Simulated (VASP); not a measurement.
A run of VASP 6.6.1:

The input INCAR:

```
SYSTEM = Si3N4
PREC = Accurate
ENCUT = 520
EDIFF = 1E-7
ISMEAR = 0
SIGMA = 0.01
LREAL = .False.
LASPH = .True.
NELM = 80
ALGO = Normal
ISIF = 2
LWAVE = .False.
LCHARG = .False.
GGA = PE
IBRION = 2
NSW = 80
EDIFFG = -0.002
```

KPOINTS

```
regular mesh
0
Gamma
  3 3 7
  0 0 0
```

POSCAR

```
Si3N4
1.0
    7.6080000000      0.0000000000      0.0000000000
   -3.8040000000      6.5887213000      0.0000000000
    0.0000000000      0.0000000000      2.9110000000
Si N
6 8
Direct
    0.7684770000      0.1745570000      0.2500000000
    0.5939200000      0.7684770000      0.7500000000
    0.8254430000      0.5939200000      0.2500000000
    0.2315230000      0.8254430000      0.7500000000
    0.4060800000      0.2315230000      0.2500000000
    0.1745570000      0.4060800000      0.7500000000
    0.0305000000      0.3302400000      0.2500000000
    0.7002600000      0.0305000000      0.7500000000
    0.6697600000      0.7002600000      0.2500000000
    0.9695000000      0.6697600000      0.7500000000
    0.2997400000      0.9695000000      0.2500000000
    0.3302400000      0.2997400000      0.7500000000
    0.6666666667      0.3333333333      0.2500000000
    0.3333333333      0.6666666667      0.7500000000
```

Potentials or basis: VASP PAW PBE potentials, release 64 (Si, N).

Command:

```bash
$ cat potpaw_PBE.64/Si/POTCAR potpaw_PBE.64/N/POTCAR > POTCAR
$ mpirun -np 1 vasp_std > vasp.out
```

Hardware: 1 thread of Intel(R) Xeon(R) 6975P-C (Granite Rapids), on a shared host.

Question: Estimate the wall time of this run.

Answer: Wall time 4.1 min on 1 thread of Intel(R) Xeon(R) 6975P-C (Granite Rapids), with other jobs on the host, peak memory 0.3 GiB. Counts: scf iterations 77, k points 12, ion steps 13.
